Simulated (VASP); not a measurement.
# GaMo (Fd-3m) in VASP: relaxation of cell and atoms with PBE

Aim: the relaxation of cell and atoms of GaMo with PBE.

Everything below comes from runs of VASP 6.6.1. Logs are shortened: lines on timing, memory, paths and dates and some standing lists are left out, and cuts for length are marked.

**1. The cell of the first run**

It takes space group Fd-3m (No. 227, cubic). The conventional cell has a = 6.767 Å, b = 6.767 Å, c = 6.767 Å, α = 90.00°, β = 90.00°, γ = 90.00°. Within 3.9 Å of Ga (site symmetry -43m) lie 4 Ga at 2.93 Å and 10 Mo at 2.93 to 3.38 Å. Mo (site symmetry -43m) has 4 Mo at 2.93 Å and 10 Ga at 2.93 to 3.38 Å within 3.9 Å.

The cell was generated, and may not be a known phase.

**2. Relaxation of cell and atoms, PBE**

The input, INCAR:

```
PREC = Accurate ; ENCUT = 600
EDIFF = 1E-6 ; ISMEAR = 0
SIGMA = 0.2 ; LREAL = False
LASPH = True ; NELM = 100
ALGO = Normal ; ISIF = 3
LWAVE = False ; LCHARG = False
GGA = PE ; IBRION = 2
NSW = 36 ; EDIFFG = -0.08
```

The input, KPOINTS:

```
regular mesh
0
Gamma
  5 5 5
```

The input, POSCAR:

```
GaMo
1.0
    0.0000000000      3.3834976700      3.3834976700
    3.3834976700      0.0000000000      3.3834976700
    3.3834976700      3.3834976700      0.0000000000
Ga Mo
2 2
Direct
    0.0000000000      0.0000000000      0.0000000000
    0.2500000000      0.2500000000      0.2500000000
    0.7500000000      0.7500000000      0.7500000000
    0.5000000000      0.5000000000      0.5000000000
```

Potentials or basis: VASP PAW PBE potentials, release 64 (Ga_d, Mo_sv).

Launch:

```
cat potpaw_PBE.64/Ga_d/POTCAR potpaw_PBE.64/Mo_sv/POTCAR > POTCAR
mpirun -np 1 vasp_std > vasp.out
```

OUTCAR:

```text
PREC = Accurate
   ENCUT = 600
   EDIFF = 1E-6
   ISMEAR = 0
   LREAL = False
   LASPH = True
   NELM = 100
   ISIF = 3
   GGA = PE
   IBRION = 2
   NSW = 36
   EDIFFG = -0.08

 ion  position               nearest neighbor table
   1  0.000  0.000  0.000-   3 2.93   3 2.93   3 2.93   3 2.93
   2  0.250  0.250  0.250-   4 2.93   4 2.93   4 2.93   4 2.93
   3  0.750  0.750  0.750-   4 2.93   4 2.93   4 2.93   1 2.93   1 2.93   1 2.93   4 2.93   1 2.93

   4  0.500  0.500  0.500-   2 2.93   2 2.93   2 2.93   3 2.93   3 2.93   3 2.93   3 2.93   2 2.93

  LATTYP: Found a face centered cubic cell.
 ALAT       =     6.7669953400

  Lattice vectors:

 A1 = (   0.0000000000,   3.3834976700,   3.3834976700)
 A2 = (   3.3834976700,   0.0000000000,   3.3834976700)
 A3 = (   3.3834976700,   3.3834976700,   0.0000000000)

Analysis of symmetry for initial positions (statically):
=====================================================================
 Subroutine PRICEL returns:
 Original cell was already a primitive cell.

 Routine SETGRP: Setting up the symmetry group for a
 face centered cubic supercell.

 Subroutine GETGRP returns: Found 48 space group operations
 (whereof 24 operations were pure point group operations)
 out of a pool of 48 trial point group operations.

The static configuration has the point symmetry T_d .
 The point group associated with its full space group is O_h .

Analysis of symmetry for dynamics (positions and initial velocities):
=====================================================================
 Subroutine PRICEL returns:
 Original cell was already a primitive cell.

 Routine SETGRP: Setting up the symmetry group for a
 face centered cubic supercell.

 Subroutine GETGRP returns: Found 48 space group operations
 (whereof 24 operations were pure point group operations)
 out of a pool of 48 trial point group operations.

The dynamic configuration has the point symmetry T_d .
 The point group associated with its full space group is O_h .

 Subroutine INISYM returns: Found 48 space group operations
 (whereof 24 operations are pure point group operations),
 and found     1 'primitive' translations

----------------------------------------------------------------------------------------

                                     Primitive cell

  volume of cell :      77.4689

  direct lattice vectors                    reciprocal lattice vectors
     0.000000000  3.383497670  3.383497670    -0.147776073  0.147776073  0.147776073
     3.383497670  0.000000000  3.383497670     0.147776073 -0.147776073  0.147776073
[... 80 lines left out ...]
   ISIF   =      3    stress and relaxation
   ISYM   =      2    0-nonsym 1-usesym 2-fastsym
   POTIM  = 0.5000    time-step for ionic-motion
   TEBEG  =    0.0;   TEEND  =   0.0 temperature during run
   PSTRESS=    0.0 pullay stress
   NELECT =      54.0000    total number of electrons
   NUPDOWN=      -1.0000    fix difference up-down
   EMIN   =  10.00;   EMAX   =-10.00  energy-range for DOS
   EFERMI =   0.00;   METHOD = LEGACY
   ISMEAR =     0;   SIGMA  =   0.20  broadening in eV -4-tet -1-fermi 0-gaus
   EFERMI_NEDOS =   21; number of points for ismear=-14 and -15
   IALGO  =     38    algorithm
   IMIX   =      4    mixing-type and parameters
     AMIX     =   0.40;   BMIX     =  1.00
     AMIX_MAG =   1.60;   BMIX_MAG =  1.00
  volume/ion in A,a.u.               =      19.37       130.70
  Fermi-wavevector in a.u.,A,eV,Ry     =   1.451544  2.743020 28.667203  2.106980
  Thomas-Fermi vector in A             =   2.569029
   LORBIT       =      0    0 simple, 1 ext, 2 COOP (PROOUT), +10 PAW based schemes
   GGA     = PE    functional components
   LHFCALC =     F    Hartree Fock is set to
   AEXX    =    0.0000 exact exchange contribution
   IVDW    =     0    specifies the selected vdW correction
   LEPSILON=     F    determine dielectric tensor
   LRPA    =     F    only Hartree local field effects (RPA)
 conjugate gradient relaxation of ions
 non-spin polarized calculation
 Gauss-broadening in eV      SIGMA  =   0.20
  energy-cutoff  :      600.00
  volume of cell :       77.47
 maximum number of plane-waves:      2637
 NGX is ok and might be reduce to    40

--------------------------------------- Ionic step        1  -------------------------------------------

 number of electron      54.0000017 magnetization

 Free energy of the ion-electron system (eV)
  ---------------------------------------------------
  ext. energy  EPLUGINS =         0.00000000
  ---------------------------------------------------
  free energy    TOTEN  =       -25.68674717 eV

  energy without entropy =      -25.59506617  energy(sigma->0) =      -25.64090667

------------------------ aborting loop because EDIFF is reached ----------------------------------------

  FORCE on cell =-STRESS in cart. coord.  units (eV):
  Direction    XX          YY          ZZ          XY          YZ          ZX
  --------------------------------------------------------------------------------------
  -------------------------------------------------------------------------------------
  Total      -10.7577603    -10.7577603    -10.7577603      0.0000000      0.0000000     -0.0000000
  in kB     -222.4870841   -222.4870841   -222.4870841      0.0000000      0.0000000     -0.0000000
  external PRESSURE =    -222.4870841 kB  Pullay stress =       0.0000000 kB
[... 63 lines left out ...]
--------------------------------------- Ionic step        3  -------------------------------------------

 number of electron      53.9999994 magnetization

 E-fermi :   9.9755     XC(G=0): -12.7409

 val. band max:        9.8901043819   @ k =  -0.4000   0.4000   0.2000
 cond. band min:       9.9978133169   @ k =   0.0000   0.0000   0.0000
 fundamental gap:      0.1077089350
 Fermi energy:         9.9755300302

 k-point     1 :       0.0000    0.0000    0.0000
  band No.  band energies     occupation
      1     -50.7546      2.00000
      2     -50.5211      2.00000
      3     -25.0245      2.00000
      4     -25.0245      2.00000
      5     -25.0245      2.00000
      6     -24.5353      2.00000
[... 376 lines left out ...]
--------------------------------------- Ionic step        4  -------------------------------------------

 number of electron      53.9999994 magnetization

 Free energy of the ion-electron system (eV)
  ---------------------------------------------------
  ext. energy  EPLUGINS =         0.00000000
  ---------------------------------------------------
  free energy    TOTEN  =       -27.06235992 eV

  energy without entropy =      -26.99808960  energy(sigma->0) =      -27.03022476

 E-fermi :  10.0559     XC(G=0): -12.7729

 val. band max:        9.9663919569   @ k =  -0.4000   0.4000   0.2000
 cond. band min:      10.1044832428   @ k =   0.0000   0.0000   0.0000
 fundamental gap:      0.1380912859
 Fermi energy:        10.0559108782

 k-point     1 :       0.0000    0.0000    0.0000
  band No.  band energies     occupation
      1     -50.6706      2.00000
      2     -50.4317      2.00000
      3     -24.9451      2.00000
      4     -24.9451      2.00000
      5     -24.9451      2.00000
      6     -24.4475      2.00000
[... 370 lines left out ...]
  FREE ENERGIE OF THE ION-ELECTRON SYSTEM (eV)
  ---------------------------------------------------
  free  energy   TOTEN  =       -27.0623599222 eV

  energy  without entropy=      -26.9980896005  energy(sigma->0) =      -27.03022476

 reached required accuracy - stopping structural energy minimisation
```

Run time: 95 s. Hardware: 1 thread of Intel Xeon Platinum 8488C (Sapphire Rapids), shared host; peak memory 0.25 GiB.

What came out:

```
Free energy                           : -27.0624 eV
Relaxed volume                        : 15.44 Å³/atom
Relaxed cell                          : a = 4.437 Å, b = 4.437 Å, c = 4.437 Å, α = 60.00°, β = 60.00°, γ = 60.00°
Space group after relaxing (to 0.1 Å) : Fd-3m (No. 227)
Energy gained by relaxing             : 343.9 meV/atom
Ionic steps                           : 4
Pressure after relaxing               : -0.3 GPa
```

The path:
```csv
step,energy change (eV),largest force (eV/Å),pressure (GPa),volume (Å³)
1,0.0000,0.0000,-22.25,77.47
2,-0.0012,0.0000,49.89,51.06
3,-1.3738,0.0000,-1.29,62.11
4,-1.3756,0.0000,-0.31,61.76
```

Final structure:
```xyz
4
Lattice="0.0000 3.1373 3.1373 3.1373 0.0000 3.1373 3.1373 3.1373 0.0000" Properties=species:S:1:pos:R:3 pbc="T T T"
Ga    6.2745    6.2745    6.2745
Ga    1.5686    1.5686    1.5686
Mo    4.7059    4.7059    4.7059
Mo    3.1373    3.1373    3.1373
```

Caveat: the volume moved by over 15 % at a fixed basis, so the end points are rough.
